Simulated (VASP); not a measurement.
# KF (Pm-3m) in VASP: further runs, part 2 of 2

VASP 6.6.1.

## 3. G0W0 quasiparticle levels, PBE

POSCAR reads:

```
KF
1.0
    3.1788706815      0.0000000000      0.0000000000
    0.0000000000      3.1788706815      0.0000000000
    0.0000000000      0.0000000000      3.1788706815
K F
1 1
Direct
    0.0000000000      0.0000000000      0.0000000000
    0.5000000000      0.5000000000      0.5000000000
```

INCAR.step1 reads:

```
SYSTEM = KF
  ALGO = Normal
  EDIFF = 1E-8
  ENCUT = 500
  GGA = PE
  ISMEAR = 0
  LASPH = .True.
  LCHARG = .False.
  LREAL = .False.
  LWAVE = .True.
  NELM = 80
  PREC = Accurate
  SIGMA = 0.01
```

INCAR.step2 reads:

```
SYSTEM = KF
  ALGO = Exact
  EDIFF = 1E-8
  ENCUT = 500
  GGA = PE
  ISMEAR = 0
  ISTART = 1
  LASPH = .True.
  LCHARG = .False.
  LOPTICS = .True.
  LREAL = .False.
  LWAVE = .True.
  NBANDS = 50
  NELM = 1
  PREC = Accurate
  SIGMA = 0.01
```

INCAR.step3 reads:

```
SYSTEM = KF
  ALGO = EVGW0
  EDIFF = 1E-8
  ENCUT = 500
  ENCUTGW = 150.0
  GGA = PE
  ISMEAR = 0
  ISTART = 1
  LASPH = .True.
  LCHARG = .False.
  LREAL = .False.
  LWAVE = .False.
  NBANDS = 50
  NBANDSGW = 16
  NELMGW = 1
  NOMEGA = 48
  PREC = Accurate
  PRECFOCK = Fast
  SIGMA = 0.01
```

KPOINTS reads:

```
k-points
0
Gamma
  6 6 6
  0 0 0
```

Potentials or basis: VASP PAW PBE potentials, release 64 (K_sv_GW, F_GW).

Started as:

```bash
$ cat potpaw_PBE.64/K_sv_GW/POTCAR potpaw_PBE.64/F_GW/POTCAR > POTCAR
$ cp INCAR.step1 INCAR
$ mpirun -np 1 vasp_std > vasp.out
$ cp INCAR.step2 INCAR
$ mpirun -np 1 vasp_std > vasp.out
$ cp INCAR.step3 INCAR
$ mpirun -np 1 vasp_std > vasp.out
```

OUTCAR:

```text
SYSTEM = KF
   EDIFF = 1E-8
   ENCUT = 500
   ENCUTGW = 150.0
   GGA = PE
   ISMEAR = 0
   ISTART = 1
   LASPH = .True.
   LREAL = .False.
   NELMGW = 1
   PREC = Accurate
   PRECFOCK = Fast

 ion  position               nearest neighbor table
   1  0.000  0.000  0.000-
   2  0.500  0.500  0.500-

  LATTYP: Found a simple cubic cell.
 ALAT       =     3.1788706815

  Lattice vectors:

 A1 = (   3.1788706815,   0.0000000000,   0.0000000000)
 A2 = (   0.0000000000,   3.1788706815,   0.0000000000)
 A3 = (   0.0000000000,   0.0000000000,   3.1788706815)

Analysis of symmetry for initial positions (statically):
=====================================================================
 Subroutine PRICEL returns:
 Original cell was already a primitive cell.

 Routine SETGRP: Setting up the symmetry group for a
 simple cubic supercell.

 Subroutine GETGRP returns: Found 48 space group operations
 (whereof 48 operations were pure point group operations)
 out of a pool of 48 trial point group operations.

The static configuration has the point symmetry O_h .

Analysis of symmetry for dynamics (positions and initial velocities):
=====================================================================
 Subroutine PRICEL returns:
 Original cell was already a primitive cell.

 Routine SETGRP: Setting up the symmetry group for a
 simple cubic supercell.

 Subroutine GETGRP returns: Found 48 space group operations
 (whereof 48 operations were pure point group operations)
 out of a pool of 48 trial point group operations.

The dynamic configuration has the point symmetry O_h .

 Subroutine INISYM returns: Found 48 space group operations
 (whereof 48 operations are pure point group operations),
 and found     1 'primitive' translations

----------------------------------------------------------------------------------------

                                     Primitive cell

  volume of cell :      32.1232

  direct lattice vectors                    reciprocal lattice vectors
     3.178870681  0.000000000  0.000000000     0.314577125  0.000000000  0.000000000
     0.000000000  3.178870681  0.000000000     0.000000000  0.314577125  0.000000000
     0.000000000  0.000000000  3.178870681     0.000000000  0.000000000  0.314577125

  length of vectors
     3.178870681  3.178870681  3.178870681     0.314577125  0.314577125  0.314577125

  position of ions in fractional coordinates (direct lattice)
     0.000000000  0.000000000  0.000000000
     0.500000000  0.500000000  0.500000000

  ion indices of the primitive-cell ions
   primitive index   ion index
                 1           1
                 2           2

----------------------------------------------------------------------------------------

 KPOINTS: k-points

Automatic generation of k-mesh.
 Grid dimensions read from file:
 generate k-points for:    6    6    6

 Generating k-lattice:

  Cartesian coordinates                     Fractional coordinates (reciprocal lattice)
     0.052429521  0.000000000  0.000000000     0.166666667  0.000000000  0.000000000
     0.000000000  0.052429521  0.000000000     0.000000000  0.166666667  0.000000000
     0.000000000  0.000000000  0.052429521     0.000000000  0.000000000  0.166666667

  Length of vectors
     0.052429521  0.052429521  0.052429521

  Shift w.r.t. Gamma in fractional coordinates (k-lattice)
     0.000000000  0.000000000  0.000000000

 Subroutine IBZKPT returns following result:
 ===========================================

 Found     20 irreducible k-points:

 Following reciprocal coordinates:
            Coordinates               Weight
  0.000000  0.000000  0.000000      1.000000
  0.166667  0.000000  0.000000      6.000000
  0.333333  0.000000  0.000000      6.000000
  0.500000  0.000000  0.000000      3.000000
  0.166667  0.166667  0.000000     12.000000
  0.333333  0.166667  0.000000     24.000000
[... 12 lines left out ...]
  0.500000  0.500000  0.333333      6.000000
  0.500000  0.500000  0.500000      1.000000
   k-points           NKPTS =     20   k-points in BZ     NKDIM =    216   number of bands    NBANDS=     50
   number of dos      NEDOS =    301   number of ions     NIONS =      2
   total plane-waves  NPLWV =  13824
   dimension x,y,z NGX =    24 NGY =   24 NGZ =   24
   dimension x,y,z NGXF=    48 NGYF=   48 NGZF=   48
   ions per type =               1   1
   NGX,Y,Z   is equivalent  to a cutoff of  12.55, 12.55, 12.55 a.u.
   NGXF,Y,Z  is equivalent  to a cutoff of  25.10, 25.10, 25.10 a.u.
 SYSTEM =  KF
   PREC   = accura    normal or accurate (medium, high low for compatibility)
   ISTART =      1    job   : 0-new  1-cont  2-samecut
   ICHARG =      0    charge: 1-file 2-atom 10-const
   ISPIN  =      1    spin polarized calculation?
   LNONCOLLINEAR =      F non collinear calculations
   LSORBIT =      F    spin-orbit coupling
   LASPH  =      T    aspherical Exc in radial PAW
   ENCUT  =  500.0 eV  36.75 Ry    6.06 a.u.   5.80  5.80  5.80*2*pi/ulx,y,z
   NELM   =     60;   NELMIN=  2; NELMDL=  0     # of ELM steps
   EDIFF  = 0.1E-07   stopping-criterion for ELM
   LREAL  =      F    real-space projection
   EDIFFG = 0.1E-06   stopping-criterion for IOM
   NSW    =      0    number of steps for IOM
   IBRION =     -1    ionic relax: 0-MD 1-quasi-New 2-CG
   NFREE  =      0    steps in history (QN), initial steepest desc. (CG)
   ISIF   =      0    stress and relaxation
   ISYM   =      3    0-nonsym 1-usesym 2-fastsym
   POTIM  = 0.5000    time-step for ionic-motion
   TEBEG  =    0.0;   TEEND  =   0.0 temperature during run
   PSTRESS=    0.0 pullay stress
   NELECT =      16.0000    total number of electrons
   NUPDOWN=      -1.0000    fix difference up-down
   EMIN   =  10.00;   EMAX   =-10.00  energy-range for DOS
   EFERMI =   0.00;   METHOD = LEGACY
   ISMEAR =     0;   SIGMA  =   0.01  broadening in eV -4-tet -1-fermi 0-gaus
   EFERMI_NEDOS =   21; number of points for ismear=-14 and -15
   IALGO  =     38    algorithm
   IMIX   =      4    mixing-type and parameters
     AMIX     =   0.40;   BMIX     =  1.00
     AMIX_MAG =   1.60;   BMIX_MAG =  1.00
  volume/ion in A,a.u.               =      16.06       108.39
  Fermi-wavevector in a.u.,A,eV,Ry     =   1.297703  2.452303 22.912660  1.684033
  Thomas-Fermi vector in A             =   2.429078
   LORBIT       =      0    0 simple, 1 ext, 2 COOP (PROOUT), +10 PAW based schemes
   GGA     = PE    functional components
   LHFCALC =     T    Hartree Fock is set to
   PRECFOCK=fast      Normal, Fast or Accurate (Low or Medium for compatibility)
   ENCUT4O =  -1.0   cutoff for four orbital integrals eV
   NKREDX  =     1    reduce k-point grid by
   NKREDY  =     1    reduce k-point grid by
   NKREDZ  =     1    reduce k-point grid by
   AEXX    =    1.0000 exact exchange contribution
   HFSCREEN=    0.0000 screening length (either q_TF or 0.3 A-1)
   HFSCREENC=   0.0000 screening length for correlation (either q_TF or 0.3 A-1)
   ENCUTFOCK=  -1.0 apply spherical cutoff to Coloumb kernel
   IVDW    =     0    specifies the selected vdW correction
   LEPSILON=     F    determine dielectric tensor
   LRPA    =     F    only Hartree local field effects (RPA)
   LRPAFORCE           =     F    calculate RPA forces
   ENCUTGW             = 150.0    cutoff for response function in eV
   ENCUTGWSOFT         = 120.0    soft cutoff for Coulomb kernel in GW response function in eV
   ENCUTLF             =  -1.0    cutoff for local field effects
   NELMGW              =     1    number of iterations in solving QP/BSE equation
   NELMHF              =     1    number of iterations in the inner HF iteration
   NKREDLFX            =     1    NKREDLFY  =   1   NKREDLFZ  =   1
 non-spin polarized calculation
 Gauss-broadening in eV      SIGMA  =   0.01
  energy-cutoff  :      500.00
  volume of cell :       32.12
 maximum number of plane-waves:       840
 NGX is ok and might be reduce to    24
  NGX = 14; NGY = 14; NGZ = 14
   NGX = 11   NGY = 11   NGZ = 11
 maximum number of plane-waves:       147
 NGX is ok and might be reduce to    14

 QP shifts <psi_nk| G(iteration)W_0 |psi_nk>: iteration 1
 for sc-GW calculations column KS-energies equals QP-energies in previous step
 and V_xc(KS)=  KS-energies - (<T + V_ion + V_H > + <T+V_H+V_ion>^1  + <V_x>^1)

 k-point   1 :       0.0000    0.0000    0.0000
  band No.  KS-energies  QP-energies   sigma(KS)   V_xc(KS)     V^pw_x(r,r')   Z            occupation Imag(sigma)

      1     -25.8232     -27.6643     -21.2181     -18.3203     -30.6331       0.6354       2.0000       0.7713
      2     -17.9381     -21.2709     -27.7916     -22.8819     -36.9081       0.6788       2.0000       0.7573
      3      -8.7545     -11.8260     -21.8489     -18.1675     -24.9810       0.8343       2.0000       0.1061
      4      -8.7545     -11.8260     -21.8489     -18.1675     -24.9810       0.8343       2.0000       0.1061
      5      -8.7545     -11.8260     -21.8489     -18.1675     -24.9810       0.8343       2.0000       0.1061
      6       0.9806      -1.0476     -24.6208     -22.0331     -29.7880       0.7838       2.0000       0.1511
[... 8 lines left out ...]
     15      22.9277      24.9998      -8.7320     -11.1379      -4.5798       0.8612       0.0000      -0.4411
     16      22.9277      24.9998      -8.7320     -11.1379      -4.5798       0.8612       0.0000      -0.4411
[... 364 lines left out ...]
      1     -25.3977     -27.3107     -21.6341     -18.7074     -30.8975       0.6536       2.0000       0.7241
      2     -17.7539     -21.0991     -28.1173     -23.2052     -37.2468       0.6810       2.0000       0.7292
      3      -9.4343     -12.6101     -21.3093     -17.4984     -24.4547       0.8334       2.0000       0.1111
      4      -9.4343     -12.6101     -21.3093     -17.4984     -24.4547       0.8334       2.0000       0.1111
      5      -9.4343     -12.6101     -21.3093     -17.4984     -24.4547       0.8334       2.0000       0.1111
      6      -0.1545      -2.3898     -22.5100     -19.6466     -27.4451       0.7806       2.0000       0.1659
[... 8 lines left out ...]
     15      17.0114      18.6775      -7.5325      -9.4924      -3.8650       0.8501       0.0000      -0.0991
     16      17.0114      18.6775      -7.5325      -9.4924      -3.8650       0.8501       0.0000      -0.0991
```

Run time: 9.5 min. Hardware: 1 thread of AMD EPYC 7R13, shared host; peak memory 0.39 GiB.

What came out:

```yaml
Band_gap_on_the_k_mesh_mean-field_level: 6.81 eV, indirect (least direct gap 6.85 eV)
Quasiparticle_gap: 10.21 eV
Least_direct_quasiparticle_gap: 10.26 eV
```

Caveat: bands, screening cutoff and mesh are small and nothing is extrapolated, so the quasiparticle values aren't converged. A k mesh can miss the band edges.
